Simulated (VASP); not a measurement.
# H13O6F in VASP: single point with r2SCAN

Aim: the single point of H13O6F with r2SCAN.

All numbers are computed with VASP 6.6.1; they aren't measurements. Logs are shortened: lines on timing, memory, paths and dates and some standing lists are left out, and cuts for length are marked.

## (1) The cell of the first run

The cell holds a disordered packing, 20 atoms: a = 5.981 Å, b = 5.981 Å, c = 5.981 Å, α = 90.00°, β = 90.00°, γ = 90.00°.

## (2) Single point, r2SCAN

Contents of POSCAR:

```
H13O6F
1.0
    5.9814240000      0.0000000000      0.0000000000
    0.0000000000      5.9814240000      0.0000000000
    0.0000000000      0.0000000000      5.9814240000
O H F
6 13 1
Direct
    0.7225871298      0.6938983092      0.7969674111
    0.4012589644      0.4328066360      0.0463936347
    0.0839599400      0.8940680346      0.8833849598
    0.9038984697      0.5563892478      0.3902080842
    0.6722981016     -0.0821209130      0.2327706580
    0.5512734091      0.1219107691      0.6448798814
    0.7529143562      0.6373900262      0.6402655956
    0.6531387843      0.5694630576      0.8946364612
    0.2737642408      0.4936617100     -0.0295414604
    0.3534609819      0.3230836002      0.1662647557
    0.1878482448      0.9387898266      0.7636475863
   -0.0605207054      0.8453171017      0.8200221218
    0.9256157062      0.4212207662      0.3069670366
    0.8678033859      0.6402488772      0.2757537336
    0.5648487718     -0.0765035216      0.1108264520
    0.5756154387     -0.1042226734      0.3733224730
    0.5064680250      0.2459113415      0.7563750706
    0.5569576743     -0.0032768117      0.7492363023
    0.0917507269      1.0285176239      0.1115620628
    0.1771818885      1.1038675740      0.2291093225
```

Contents of INCAR.step1:

```
SYSTEM = H13O6F
ALGO = Normal
EDIFF = 1E-5
ENCUT = 580
GGA = PE
GGA_COMPAT = .False.
ISMEAR = -1
LASPH = .True.
LCHARG = .False.
LREAL = .False.
LWAVE = .True.
NBANDS = 44
NELM = 120
PREC = Accurate
SIGMA = 0.05
```

Contents of INCAR.step2:

```
SYSTEM = H13O6F
ALGO = Normal
EDIFF = 1E-6
ENCUT = 580
GGA_COMPAT = .False.
ISIF = 2
ISMEAR = -1
ISTART = 1
LASPH = .True.
LCHARG = .True.
LELF = .True.
LMIXTAU = .True.
LREAL = .False.
LVHAR = .True.
LWAVE = .False.
METAGGA = R2SCAN
NBANDS = 44
NELM = 120
PREC = Accurate
SIGMA = 0.05
```

Contents of KPOINTS:

```
k-points
0
Gamma
  1 1 1
  0 0 0
```

Potentials or basis: VASP PAW PBE potentials, release 64 (O, H, F).

Started as:

```console
$ cat potpaw_PBE.64/O/POTCAR potpaw_PBE.64/H/POTCAR potpaw_PBE.64/F/POTCAR > POTCAR
$ cp INCAR.step1 INCAR
$ mpirun -np 1 vasp_gam > vasp.out
$ cp INCAR.step2 INCAR
$ mpirun -np 1 vasp_gam > vasp.out
```

OUTCAR:

```text
SYSTEM = H13O6F
   EDIFF = 1E-6
   ENCUT = 580
   ISIF = 2
   ISMEAR = -1
   ISTART = 1
   LASPH = .True.
   LREAL = .False.
   METAGGA = R2SCAN
   NELM = 120
   PREC = Accurate

 ion  position               nearest neighbor table
   1  0.723  0.694  0.797-   7 1.01   8 1.03
   2  0.401  0.433  0.046-   9 0.96  10 1.01
   3  0.084  0.894  0.883-  11 0.99  12 0.99
   4  0.904  0.556  0.390-  14 0.88  13 0.96
   5  0.672  0.918  0.233-  15 0.97  16 1.03
   6  0.551  0.122  0.645-  18 0.98  17 1.03
   7  0.753  0.637  0.640-   1 1.01
   8  0.653  0.569  0.895-   1 1.03
   9  0.274  0.494  0.970-   2 0.96
  10  0.353  0.323  0.166-   2 1.01
  11  0.188  0.939  0.764-   3 0.99
  12  0.939  0.845  0.820-   3 0.99
  13  0.926  0.421  0.307-   4 0.96
  14  0.868  0.640  0.276-   4 0.88
  15  0.565  0.923  0.111-   5 0.97
  16  0.576  0.896  0.373-   5 1.03
  17  0.506  0.246  0.756-   6 1.03
  18  0.557  0.997  0.749-   6 0.98
  19  0.092  0.029  0.112-  20 0.98
  20  0.177  0.104  0.229-  19 0.98

  LATTYP: Found a simple cubic cell.
 ALAT       =     5.9814240000

  Lattice vectors:

 A1 = (   5.9814240000,   0.0000000000,   0.0000000000)
 A2 = (   0.0000000000,   5.9814240000,   0.0000000000)
 A3 = (   0.0000000000,   0.0000000000,   5.9814240000)

Analysis of symmetry for initial positions (statically):
=====================================================================
 Subroutine PRICEL returns:
 Original cell was already a primitive cell.

 Routine SETGRP: Setting up the symmetry group for a
 simple cubic supercell.

 Subroutine GETGRP returns: Found  1 space group operations
 (whereof  1 operations were pure point group operations)
 out of a pool of 48 trial point group operations.

The static configuration has the point symmetry C_1 .

Analysis of symmetry for dynamics (positions and initial velocities):
=====================================================================
 Subroutine PRICEL returns:
 Original cell was already a primitive cell.

 Routine SETGRP: Setting up the symmetry group for a
 simple cubic supercell.

 Subroutine GETGRP returns: Found  1 space group operations
 (whereof  1 operations were pure point group operations)
 out of a pool of 48 trial point group operations.

The dynamic configuration has the point symmetry C_1 .

 Subroutine INISYM returns: Found  1 space group operations
 (whereof  1 operations are pure point group operations),
 and found     1 'primitive' translations

----------------------------------------------------------------------------------------

                                     Primitive cell

  volume of cell :     214.0000

  direct lattice vectors                    reciprocal lattice vectors
     5.981424000  0.000000000  0.000000000     0.167184269  0.000000000  0.000000000
     0.000000000  5.981424000  0.000000000     0.000000000  0.167184269  0.000000000
     0.000000000  0.000000000  5.981424000     0.000000000  0.000000000  0.167184269

  length of vectors
     5.981424000  5.981424000  5.981424000     0.167184269  0.167184269  0.167184269

  position of ions in fractional coordinates (direct lattice)
     0.722587130  0.693898309  0.796967411
     0.401258964  0.432806636  0.046393635
     0.083959940  0.894068035  0.883384960
     0.903898470  0.556389248  0.390208084
     0.672298102  0.917879087  0.232770658
     0.551273409  0.121910769  0.644879881
[... 12 lines left out ...]
     0.091750727  0.028517624  0.111562063
     0.177181889  0.103867574  0.229109323

  ion indices of the primitive-cell ions
   primitive index   ion index
                 1           1
                 2           2
                 3           3
                 4           4
                 5           5
                 6           6
[... 12 lines left out ...]
                19          19
                20          20

----------------------------------------------------------------------------------------

 KPOINTS: k-points

Automatic generation of k-mesh.
 Grid dimensions read from file:
 generate k-points for:    1    1    1

 Generating k-lattice:

  Cartesian coordinates                     Fractional coordinates (reciprocal lattice)
     0.167184269  0.000000000  0.000000000     1.000000000  0.000000000  0.000000000
     0.000000000  0.167184269  0.000000000     0.000000000  1.000000000  0.000000000
     0.000000000  0.000000000  0.167184269     0.000000000  0.000000000  1.000000000

  Length of vectors
     0.167184269  0.167184269  0.167184269

  Shift w.r.t. Gamma in fractional coordinates (k-lattice)
     0.000000000  0.000000000  0.000000000

 Subroutine IBZKPT returns following result:
 ===========================================

 Found      1 irreducible k-points:

 Following reciprocal coordinates:
            Coordinates               Weight
  0.000000  0.000000  0.000000      1.000000
   k-points           NKPTS =      1   k-points in BZ     NKDIM =      1   number of bands    NBANDS=     44
   number of dos      NEDOS =    301   number of ions     NIONS =     20
   total plane-waves  NPLWV = 110592
   dimension x,y,z NGX =    48 NGY =   48 NGZ =   48
   dimension x,y,z NGXF=    96 NGYF=   96 NGZF=   96
   ions per type =               6  13   1
   NGX,Y,Z   is equivalent  to a cutoff of  13.34, 13.34, 13.34 a.u.
   NGXF,Y,Z  is equivalent  to a cutoff of  26.68, 26.68, 26.68 a.u.
 SYSTEM =  H13O6F
   PREC   = accura    normal or accurate (medium, high low for compatibility)
   ISTART =      1    job   : 0-new  1-cont  2-samecut
   ICHARG =      0    charge: 1-file 2-atom 10-const
   ISPIN  =      1    spin polarized calculation?
   LNONCOLLINEAR =      F non collinear calculations
   LSORBIT =      F    spin-orbit coupling
   LASPH  =      T    aspherical Exc in radial PAW
   ENCUT  =  580.0 eV  42.63 Ry    6.53 a.u.  11.75 11.75 11.75*2*pi/ulx,y,z
   NELM   =    120;   NELMIN=  2; NELMDL=  0     # of ELM steps
   EDIFF  = 0.1E-05   stopping-criterion for ELM
   LREAL  =      F    real-space projection
   EDIFFG = 0.1E-04   stopping-criterion for IOM
   NSW    =      0    number of steps for IOM
   IBRION =     -1    ionic relax: 0-MD 1-quasi-New 2-CG
   NFREE  =      0    steps in history (QN), initial steepest desc. (CG)
   ISIF   =      2    stress and relaxation
   ISYM   =      2    0-nonsym 1-usesym 2-fastsym
   POTIM  = 0.5000    time-step for ionic-motion
   TEBEG  =    0.0;   TEEND  =   0.0 temperature during run
   PSTRESS=    0.0 pullay stress
   NELECT =      56.0000    total number of electrons
   NUPDOWN=      -1.0000    fix difference up-down
   EMIN   =  10.00;   EMAX   =-10.00  energy-range for DOS
   EFERMI =   0.00;   METHOD = LEGACY
   ISMEAR =    -1;   SIGMA  =   0.05  broadening in eV -4-tet -1-fermi 0-gaus
   EFERMI_NEDOS =   21; number of points for ismear=-14 and -15
   IALGO  =     38    algorithm
   IMIX   =      4    mixing-type and parameters
     AMIX     =   0.40;   BMIX     =  1.00
     AMIX_MAG =   1.60;   BMIX_MAG =  1.00
  volume/ion in A,a.u.               =      10.70        72.21
  Fermi-wavevector in a.u.,A,eV,Ry     =   1.047128  1.978784 14.918463  1.096476
  Thomas-Fermi vector in A             =   2.181995
   LORBIT       =      0    0 simple, 1 ext, 2 COOP (PROOUT), +10 PAW based schemes
   METAGGA = R2SCAN    functional components
   LHFCALC =     F    Hartree Fock is set to
   AEXX    =    0.0000 exact exchange contribution
   IVDW    =     0    specifies the selected vdW correction
   LEPSILON=     F    determine dielectric tensor
   LRPA    =     F    only Hartree local field effects (RPA)
 non-spin polarized calculation
  energy-cutoff  :      580.00
  volume of cell :      214.00
 maximum number of plane-waves:      3382
 NGX is ok and might be reduce to    48

 number of electron      56.0000012 magnetization

 Free energy of the ion-electron system (eV)
  ---------------------------------------------------
  ext. energy  EPLUGINS =         0.00000000
  ---------------------------------------------------
  free energy    TOTEN  =      -103.07011743 eV

  energy without entropy =     -103.07011743  energy(sigma->0) =     -103.07011743

 E-fermi :  -3.1556     XC(G=0):  -6.8875

 val. band max:       -4.3565509720   @ k =   0.0000   0.0000   0.0000
 cond. band min:       0.7494043477   @ k =   0.0000   0.0000   0.0000
 fundamental gap:      5.1059553196
 Fermi energy:        -3.1555716868

 k-point     1 :       0.0000    0.0000    0.0000
  band No.  band energies     occupation
      1     -28.0225      2.00000
      2     -24.6445      2.00000
      3     -24.0252      2.00000
      4     -23.7673      2.00000
      5     -23.4421      2.00000
      6     -23.3003      2.00000
[... 32 lines left out ...]
     39       7.5556      0.00000
     40       7.7829      0.00000
 [bands above 40 left out]

------------------------ aborting loop because EDIFF is reached ----------------------------------------

  FORCE on cell =-STRESS in cart. coord.  units (eV):
  Direction    XX          YY          ZZ          XY          YZ          ZX
  --------------------------------------------------------------------------------------
  -------------------------------------------------------------------------------------
  Total       -1.2588758     -0.0431013     -4.9751815     -1.3757731     -1.8269136      5.2981949
  in kB       -9.4249643     -0.3226915    -37.2482391    -10.3001517    -13.6777552     39.6665792
  external PRESSURE =     -15.6652983 kB  Pullay stress =       0.0000000 kB

 VOLUME and BASIS-vectors are now :
 -----------------------------------------------------------------------------
  energy-cutoff  :      580.00
  volume of cell :      214.00
      direct lattice vectors                 reciprocal lattice vectors
     5.981424000  0.000000000  0.000000000     0.167184269  0.000000000  0.000000000
     0.000000000  5.981424000  0.000000000     0.000000000  0.167184269  0.000000000
     0.000000000  0.000000000  5.981424000     0.000000000  0.000000000  0.167184269

 POSITION                                       TOTAL-FORCE (eV/Angst)
 -----------------------------------------------------------------------------------
      4.32210      4.15050      4.76700        -1.213586     -1.850955     -0.260272
      2.40010      2.58880      0.27750         0.755863     -0.862392      0.695278
      0.50220      5.34780      5.28390         0.919891      0.506538     -0.336887
      5.40660      3.32800      2.33400         1.675689     -3.815206      4.219245
      4.02130      5.49022      1.39230        -1.481281     -0.462887      1.490891
      3.29740      0.72920      3.85730        -1.090232      1.585159      2.324613
[... 12 lines left out ...]
      0.54880      0.17058      0.66730         0.601690     -0.138459     -0.349032
      1.05980      0.62128      1.37040        -0.482828      0.012729      0.339195
 -----------------------------------------------------------------------------------
    total drift:                               -0.000806     -0.000271      0.000035

  FREE ENERGIE OF THE ION-ELECTRON SYSTEM (eV)
  ---------------------------------------------------
  free  energy   TOTEN  =      -103.0701174336 eV

  energy  without entropy=     -103.0701174335  energy(sigma->0) =     -103.07011743
```

Run time: 96 s. Hardware: 1 thread of Intel Xeon (Emerald Rapids), shared host; peak memory 0.33 GiB.

Results:

```yaml
Free_energy: -103.0701 eV
Pressure: -1.6 GPa
Largest_force: 7.113 eV/Å
```

Forces in eV/Å, atoms in the order of the input:
```
O   -1.214 -1.851 -0.260
O    0.756 -0.862  0.695
O    0.920  0.507 -0.337
O    1.676 -3.815  4.219
O   -1.481 -0.463  1.491
O   -1.090  1.585  2.325
H   -0.173 -0.176  1.281
H    0.767  1.649 -1.364
H   -0.478  0.051  0.249
H    0.066  1.073 -1.527
H   -0.807 -0.076  0.560
H    0.196 -0.216  0.302
H    0.258 -1.215  0.737
H   -1.968  5.029 -4.629
H    0.183 -0.156  0.482
H    1.356  0.732 -2.190
H    0.488 -1.463 -1.611
H    0.426 -0.206 -0.413
H    0.602 -0.138 -0.349
F   -0.483  0.013  0.339
```

Levels at points of the mesh, in eV from the Fermi level:
| k point | band 24 | band 25 | band 26 | band 27 | band 28 | band 29 | band 30 | band 31 | band 32 | band 33 |
| --- | --- | --- | --- | --- | --- | --- | --- | --- | --- | --- |
| (0.00, 0.00, 0.00) | -2.02 | -1.85 | -1.77 | -1.54 | -1.20 | 3.90 | 7.24 | 7.95 | 8.21 | 8.25 |

Caveat: the k points lie up to 1.05 Å⁻¹ apart, too coarse for converged energies, forces and pressures; the PAW data sets were made with another functional, which shifts forces and pressure a little.
